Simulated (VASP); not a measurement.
CuO: single point with LDA

Crystal: CuO.

```
CELL_PARAMETERS angstrom
2.35736 -1.72263 0.00000
2.35736 1.72263 0.00000
-0.85566 0.00000 5.09137
ATOMIC_POSITIONS crystal
Cu 0.50000 0.00000 0.50000
Cu 0.00000 0.50000 0.00000
O 0.41840 0.58160 0.75000
O 0.58160 0.41840 0.25000
```

```yaml
Program: VASP 6.6.1
Task: single point
Functional: LDA
Potentials_or_basis: VASP PAW LDA potentials, release 64 (Cu_sv_GW, O)
Cutoff: 820 eV
k_mesh: 10 × 10 × 5
Occupations: fermi-dirac, width 0.05 eV
Spin: no spin polarisation
```

```
Pressure               : -12.9 GPa
Largest force          : 0.503 eV/Å
Band gap on the k mesh : zero (bands 25 and 26 overlap by 0.60 eV)
```

Forces in eV/Å, atoms in the order of the input:
```
Cu   0.000  0.000  0.000
Cu   0.000  0.000  0.000
O    0.000 -0.503  0.000
O    0.000  0.503  0.000
```

Stress tensor (GPa, compression positive):
```
-14.05   0.00   0.67
  0.00  -8.52   0.00
  0.67   0.00 -16.27
```

Levels at points of the mesh, in eV from the Fermi level:
```
           k point  band 21  band 22  band 23  band 24  band 25  band 26  band 27  band 28  band 29  band 30
(0.00, 0.00, 0.00)    -2.32    -2.15    -2.10    -1.60     0.22     0.93     1.64     5.90     7.93    13.07
(0.50, 0.00, 0.00)    -1.97    -1.54    -1.45    -1.37     0.00     0.25     4.71     6.11     6.77    10.84
(0.50, 0.50, 0.00)    -2.07    -2.07    -1.66    -1.17    -0.63     1.05     3.26     6.85     8.33     9.72
```

Wall time 7.4 min on 1 thread of Intel(R) Xeon(R) Platinum 8375C CPU @ 2.90GHz (Ice Lake), with other jobs on the host, peak memory 0.44 GiB.

Caveat: the stress differs along the axes, from -16 to -9 GPa; semilocal functionals often make such compounds metallic where correlation or magnetic order opens a gap, which also shifts bond lengths. With open d or f shells a metallic result of LDA can be an artefact of self-interaction; +U or a hybrid may open a gap.
